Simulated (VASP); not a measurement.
Here is a VASP 6.6.1 calculation.

The input INCAR:

```
SYSTEM = BaTiO3
  ALGO = Normal
  EDIFF = 1E-6
  ENCUT = 600
  GGA = PE
  GGA_COMPAT = .FALSE.
  ISIF = 2
  ISMEAR = 0
  IVDW = 12
  LASPH = .TRUE.
  LCHARG = .FALSE.
  LREAL = .FALSE.
  LWAVE = .FALSE.
  NBANDS = 28
  NELM = 120
  PREC = Accurate
  SIGMA = 0.1
```

File KPOINTS:

```
k-points
0
G
  4 4 4
  0 0 0
```

Contents of POSCAR:

```
BaTiO3
1.0
    3.9833338700      0.0000000000      0.0000000000
    0.0000000000      2.8625951100      2.8753395300
    0.0000000000     -2.8625951100      2.8753395300
Ba Ti O
1 1 3
Direct
    0.0000000000      0.0034138500      0.0034138500
    0.5000000000      0.5185038200      0.5185038200
    0.5000000000      0.9784256700      0.4913519000
    0.5000000000      0.4913519000      0.9784256700
    0.0000000000      0.4882047600      0.4882047600
```

Potentials or basis: VASP PAW PBE potentials, release 64 (Ba_sv, Ti_sv, O).

Launch:

```bash
$ cat potpaw_PBE.64/Ba_sv/POTCAR potpaw_PBE.64/Ti_sv/POTCAR potpaw_PBE.64/O/POTCAR > POTCAR
$ mpirun -np 1 vasp_std > vasp.out
```

(1) Estimate the dispersion energy per atom.

(2) Estimate the pressure.

Answers

(1) -0.259 eV.

(2) -0.3 GPa.

The PBE+D3(BJ) single point behind this (5 atoms in its input) took 67 s of wall time on one MPI rank of virtual AMD Turin. The host was shared with other jobs, which can slow a run.
